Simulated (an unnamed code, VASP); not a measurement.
One calculation of Ti2B5N, two programs

```xyz
8
Lattice="3.1973 0.0000 0.0000 0.0000 3.1973 0.0000 0.0000 0.0000 7.0101" Properties=species:S:1:pos:R:3 pbc="T T T"
Ti    0.0000    0.0000    0.0000
Ti    1.5986    1.5986    3.5050
B     0.0000    1.5986    1.8388
B     1.5986    0.0000    5.1713
B     1.5986    0.0000    1.8388
B     0.0000    1.5986    5.1713
B     1.5986    1.5986    0.0000
N     0.0000    0.0000    3.5050
```

Change from the starting cell: species swapped into the Al5CuMo2 type (P4/mmm, No. 123).

Alike in both runs: task single point; functional PBE; k mesh 6 × 6 × 4; occupations gaussian, width 0.1 eV; collinear spin.

```csv
,VASP,unnamed code
version,VASP 6.6.1,unnamed code
potentials or method,"VASP PAW PBE potentials, release 64 (Ti_sv, B, N)","scalar-relativistic, plane waves, PAW"
plane-wave cutoff (eV),600,420
valence electrons in the cell,44,44
```

```csv
,VASP,unnamed code,unnamed code less VASP
gap on the k mesh at the Fermi level (eV),none,none,-
pressure (GPa),-14.0,-14.0,+0.06
"traceless stress, the component that is largest in VASP (GPa)",32.69,32.76,+0.065
rms of the force components (eV/Å),0.750,0.749,-0.0005
net moment per atom (μB),0.00,0.00,0.000
```

Atom by atom the forces differ by 0.000 eV/Å (rms over components). A gap of «none» marks a metal or a gap that the smearing closes. With one functional, cell and mesh, what is left measures potentials, basis and numerics. The unnamed code's warnings: seeded moment not kept.

Run times:

|  | VASP | unnamed code |
| --- | --- | --- |
| wall time | not given | 9.2 s |
| run on | 1 core | 1 thread |
| processor | virtual AMD Turin | Intel Xeon Platinum 8488C (Sapphire Rapids) |
| launch command | `mpirun -np 1 vasp_std > vasp.out` | `dft run input.yaml --threads 1 --pin off --max-ram 2560MiB --backend cpu --events-out ev --progress --plain --runs-dir out` |

Each time is that of a single run on a host shared with other jobs, which can slow it. A run may also have computed things that aren't shown. The unnamed code was a development build.
